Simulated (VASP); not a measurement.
# Cd3SnS4 (P-43m) in VASP: single point with PBE

Aim: the single point of Cd3SnS4 with PBE.

Everything below comes from runs of VASP 6.6.1. Logs are shortened: lines on timing, memory, paths and dates and some standing lists are left out, and cuts for length are marked.

### 1 The cell of the first run

Symmetry: P-43m, No. 215, cubic system. The conventional cell has a = 6.241 Å, b = 6.241 Å, c = 6.241 Å, α = 90.00°, β = 90.00°, γ = 90.00°. Within 3.6 Å of Cd (site symmetry -42m) lie 4 S at 2.71 Å and 2 Sn at 3.12 Å. Within 3.6 Å of Sn (site symmetry -43m) lie 4 S at 2.74 Å and 6 Cd at 3.12 Å. Within 3.6 Å of S (site symmetry 3m) lie 3 Cd at 2.71 Å and 1 Sn at 2.74 Å.

The cell was generated, and may not be a known phase.

### 2 Single point, PBE

INCAR

```
SYSTEM = Cd3SnS4
ALGO = Normal ; EDIFF = 1E-6
ENCUT = 500 ; GGA = PE
GGA_COMPAT = .False. ; ISIF = 2
ISMEAR = 0 ; LASPH = .True.
LCHARG = .False. ; LREAL = .False.
LWAVE = .False. ; NBANDS = 47
NELM = 120 ; PREC = Accurate
SIGMA = 0.15
```

KPOINTS

```
k-points
0
Gamma
  2 2 2
  0 0 0
```

POSCAR

```
Cd3SnS4
1.0
    6.2412018726      0.0000000000      0.0000000000
    0.0000000000      6.2412018726      0.0000000000
    0.0000000000      0.0000000000      6.2412018726
Cd Sn S
3 1 4
Direct
    0.5000000000      0.0000000000      0.0000000000
    0.0000000000      0.0000000000      0.5000000000
    0.0000000000      0.5000000000      0.0000000000
    0.0000000000      0.0000000000      0.0000000000
    0.2531552477      0.2531552477      0.2531552477
    0.7468447523      0.7468447523      0.2531552477
    0.7468447523      0.2531552477      0.7468447523
    0.2531552477      0.7468447523      0.7468447523
```

Potentials or basis: VASP PAW PBE potentials, release 64 (Cd, Sn_d, S).

Run with:

```
> cat potpaw_PBE.64/Cd/POTCAR potpaw_PBE.64/Sn_d/POTCAR potpaw_PBE.64/S/POTCAR > POTCAR
> mpirun -np 1 vasp_std > vasp.out
```

OUTCAR:

```text
SYSTEM = Cd3SnS4
   EDIFF = 1E-6
   ENCUT = 500
   GGA = PE
   ISIF = 2
   ISMEAR = 0
   LASPH = .True.
   LREAL = .False.
   NELM = 120
   PREC = Accurate

 ion  position               nearest neighbor table
   1  0.500  0.000  0.000-   5 2.71   6 2.71   7 2.71   8 2.71   4 3.12   4 3.12
   2  0.000  0.000  0.500-   5 2.71   6 2.71   7 2.71   8 2.71   4 3.12   4 3.12
   3  0.000  0.500  0.000-   5 2.71   6 2.71   7 2.71   8 2.71   4 3.12   4 3.12
   4  0.000  0.000  0.000-   5 2.74   6 2.74   7 2.74   8 2.74   2 3.12   3 3.12   1 3.12   2 3.12
                             3 3.12   1 3.12
   5  0.253  0.253  0.253-   1 2.71   2 2.71   3 2.71   4 2.74
   6  0.747  0.747  0.253-   1 2.71   2 2.71   3 2.71   4 2.74
   7  0.747  0.253  0.747-   1 2.71   2 2.71   3 2.71   4 2.74
   8  0.253  0.747  0.747-   1 2.71   2 2.71   3 2.71   4 2.74

  LATTYP: Found a simple cubic cell.
 ALAT       =     6.2412018726

  Lattice vectors:

 A1 = (   6.2412018726,   0.0000000000,   0.0000000000)
 A2 = (   0.0000000000,   6.2412018726,   0.0000000000)
 A3 = (   0.0000000000,   0.0000000000,   6.2412018726)

Analysis of symmetry for initial positions (statically):
=====================================================================
 Subroutine PRICEL returns:
 Original cell was already a primitive cell.

 Routine SETGRP: Setting up the symmetry group for a
 simple cubic supercell.

 Subroutine GETGRP returns: Found 24 space group operations
 (whereof 24 operations were pure point group operations)
 out of a pool of 48 trial point group operations.

The static configuration has the point symmetry T_d .

Analysis of symmetry for dynamics (positions and initial velocities):
=====================================================================
 Subroutine PRICEL returns:
 Original cell was already a primitive cell.

 Routine SETGRP: Setting up the symmetry group for a
 simple cubic supercell.

 Subroutine GETGRP returns: Found 24 space group operations
 (whereof 24 operations were pure point group operations)
 out of a pool of 48 trial point group operations.

The dynamic configuration has the point symmetry T_d .

 Subroutine INISYM returns: Found 24 space group operations
 (whereof 24 operations are pure point group operations),
 and found     1 'primitive' translations

----------------------------------------------------------------------------------------

                                     Primitive cell
[... 81 lines left out ...]
   NELM   =    120;   NELMIN=  2; NELMDL= -5     # of ELM steps
   EDIFF  = 0.1E-05   stopping-criterion for ELM
   LREAL  =      F    real-space projection
[... 7 lines left out ...]
   TEBEG  =    0.0;   TEEND  =   0.0 temperature during run
   PSTRESS=    0.0 pullay stress
   NELECT =      74.0000    total number of electrons
   NUPDOWN=      -1.0000    fix difference up-down
   EMIN   =  10.00;   EMAX   =-10.00  energy-range for DOS
   EFERMI =   0.00;   METHOD = LEGACY
   ISMEAR =     0;   SIGMA  =   0.15  broadening in eV -4-tet -1-fermi 0-gaus
   EFERMI_NEDOS =   21; number of points for ismear=-14 and -15
   IALGO  =     38    algorithm
   IMIX   =      4    mixing-type and parameters
     AMIX     =   0.40;   BMIX     =  1.00
     AMIX_MAG =   1.60;   BMIX_MAG =  1.00
  volume/ion in A,a.u.               =      30.39       205.07
  Fermi-wavevector in a.u.,A,eV,Ry     =   1.101245  2.081051 16.500329  1.212740
  Thomas-Fermi vector in A             =   2.237669
   LORBIT       =      0    0 simple, 1 ext, 2 COOP (PROOUT), +10 PAW based schemes
   GGA     = PE    functional components
   LHFCALC =     F    Hartree Fock is set to
   AEXX    =    0.0000 exact exchange contribution
   IVDW    =     0    specifies the selected vdW correction
   LEPSILON=     F    determine dielectric tensor
   LRPA    =     F    only Hartree local field effects (RPA)
 non-spin polarized calculation
 Gauss-broadening in eV      SIGMA  =   0.15
  energy-cutoff  :      500.00
  volume of cell :      243.11
 maximum number of plane-waves:      6187
 NGX is ok and might be reduce to    48
   NGX = 23   NGY = 23   NGZ = 23

 number of electron      74.0000002 magnetization

 Free energy of the ion-electron system (eV)
  ---------------------------------------------------
  ext. energy  EPLUGINS =         0.00000000
  ---------------------------------------------------
  free energy    TOTEN  =       -24.27887715 eV

  energy without entropy =      -24.24225936  energy(sigma->0) =      -24.26056826

 E-fermi :   2.0412     XC(G=0):  -8.2151

 val. band max:        1.9742044295   @ k =   0.5000   0.5000   0.0000
 cond. band min:       2.9588561385   @ k =   0.5000   0.5000   0.5000
 fundamental gap:      0.9846517091
 Fermi energy:         2.0411559187

 k-point     1 :       0.0000    0.0000    0.0000
  band No.  band energies     occupation
      1     -19.7178      2.00000
      2     -19.7178      2.00000
      3     -19.7102      2.00000
      4     -19.7102      2.00000
      5     -19.7102      2.00000
      6     -11.2800      2.00000
[... 189 lines left out ...]
     46       7.2068      0.00000
     47       7.2068      0.00000

------------------------ aborting loop because EDIFF is reached ----------------------------------------

  FORCE on cell =-STRESS in cart. coord.  units (eV):
  Direction    XX          YY          ZZ          XY          YZ          ZX
  --------------------------------------------------------------------------------------
  -------------------------------------------------------------------------------------
  Total       -0.2843595     -0.2843595     -0.2843595      0.0000000      0.0000000      0.0000000
  in kB       -1.8740177     -1.8740177     -1.8740177      0.0000000      0.0000000      0.0000000
  external PRESSURE =      -1.8740177 kB  Pullay stress =       0.0000000 kB

 VOLUME and BASIS-vectors are now :
 -----------------------------------------------------------------------------
  energy-cutoff  :      500.00
  volume of cell :      243.11
      direct lattice vectors                 reciprocal lattice vectors
     6.241201873  0.000000000  0.000000000     0.160225550  0.000000000  0.000000000
     0.000000000  6.241201873  0.000000000     0.000000000  0.160225550  0.000000000
     0.000000000  0.000000000  6.241201873     0.000000000  0.000000000  0.160225550

 POSITION                                       TOTAL-FORCE (eV/Angst)
 -----------------------------------------------------------------------------------
      3.12060      0.00000      0.00000        -0.000000     -0.000000     -0.000000
      0.00000      0.00000      3.12060         0.000000     -0.000000     -0.000000
      0.00000      3.12060      0.00000        -0.000000     -0.000000     -0.000000
      0.00000      0.00000      0.00000         0.000000     -0.000000      0.000000
      1.57999      1.57999      1.57999        -0.047151     -0.047151     -0.047151
      4.66121      4.66121      1.57999         0.047151      0.047151     -0.047151
      4.66121      1.57999      4.66121         0.047151     -0.047151      0.047151
      1.57999      4.66121      4.66121        -0.047151      0.047151      0.047151
 -----------------------------------------------------------------------------------
    total drift:                               -0.000000     -0.000000     -0.000000

  FREE ENERGIE OF THE ION-ELECTRON SYSTEM (eV)
  ---------------------------------------------------
  free  energy   TOTEN  =       -24.2788771517 eV

  energy  without entropy=      -24.2422593627  energy(sigma->0) =      -24.26056826
```

OSZICAR:

```text
N       E                     dE             d eps       ncg     rms          rms(c)
DAV:   1     0.642503497419E+03    0.64250E+03   -0.32874E+04   384   0.151E+03
DAV:   2     0.528886656065E+02   -0.58961E+03   -0.56675E+03   384   0.421E+02
DAV:   3    -0.228378987314E+02   -0.75727E+02   -0.73018E+02   435   0.134E+02
DAV:   4    -0.266711356354E+02   -0.38332E+01   -0.38044E+01   425   0.302E+01
DAV:   5    -0.267946826738E+02   -0.12355E+00   -0.12350E+00   512   0.562E+00    0.120E+01
DAV:   6    -0.242775366930E+02    0.25171E+01   -0.52795E+00   429   0.154E+01    0.110E+01
DAV:   7    -0.242955231278E+02   -0.17986E-01   -0.11325E+00   432   0.459E+00    0.556E+00
DAV:   8    -0.242793684588E+02    0.16155E-01   -0.85786E-02   435   0.195E+00    0.834E-01
DAV:   9    -0.242771486763E+02    0.22198E-02   -0.18294E-02   440   0.886E-01    0.276E-01
DAV:  10    -0.242782724744E+02   -0.11238E-02   -0.27671E-03   426   0.265E-01    0.159E-01
DAV:  11    -0.242788171495E+02   -0.54468E-03   -0.52804E-04   426   0.889E-02    0.425E-02
DAV:  12    -0.242788449465E+02   -0.27797E-04   -0.30797E-05   433   0.291E-02    0.312E-02
DAV:  13    -0.242788747254E+02   -0.29779E-04   -0.42269E-05   418   0.262E-02    0.594E-03
DAV:  14    -0.242788767703E+02   -0.20449E-05   -0.37723E-06   401   0.777E-03    0.274E-03
DAV:  15    -0.242788771517E+02   -0.38135E-06   -0.33035E-07   304   0.297E-03
   1 F= -.24278877E+02 E0= -.24260568E+02  d E =-.366178E-01
```

stdout:

```text
POSCAR found type information on POSCAR CdSnS
 POSCAR found :  3 types and       8 ions
 scaLAPACK will be used
 LDA part: xc-table for (Slater+PW92), standard interpolation
 POSCAR, INCAR and KPOINTS ok, starting setup
 FFT: planning ... GRIDC
 FFT: planning ... GRID_SOFT
 FFT: planning ... GRID
 WAVECAR not read
 entering main loop
```

It took 67 s on 1 thread of Intel Xeon 8481C, shared host; peak memory 0.33 GiB.

Results:

| Item | Value |
| --- | --- |
| Free energy | -24.2789 eV |
| Pressure | -0.2 GPa |
| Largest force | 0.082 eV/Å |
| Band gap on the k mesh | zero (bands 37 and 38 overlap by 0.33 eV) |

Forces on the atoms (eV/Å):
```
Cd   0.000  0.000  0.000
Cd   0.000  0.000  0.000
Cd   0.000  0.000  0.000
Sn   0.000  0.000  0.000
S   -0.047 -0.047 -0.047
S    0.047  0.047 -0.047
S    0.047 -0.047  0.047
S   -0.047  0.047  0.047
```

Levels at points of the mesh, in eV from the Fermi level:
```
           k point  band 34  band 35  band 36  band 37  band 38  band 39  band 40  band 41
(0.00, 0.00, 0.00)    -1.78    -1.78    -1.78    -0.71    -0.40     1.34     1.34     1.34
(0.50, 0.00, 0.00)    -2.68    -2.19    -2.19    -0.16     1.20     1.28     2.07     2.07
(0.50, 0.50, 0.00)    -2.46    -2.30    -2.18    -0.07     1.64     1.64     1.74     2.01
(0.50, 0.50, 0.50)    -2.14    -2.14    -2.14    -0.67     0.92     0.92     0.92     2.84
```

Caveat: the k points lie up to 0.50 Å⁻¹ apart; semilocal functionals underestimate gaps, and a narrow one can read as zero; spin-orbit coupling is left out, which moves the levels of the heavy elements.

The gap in the log of VASP goes by the Fermi energy; the results here count the filled bands.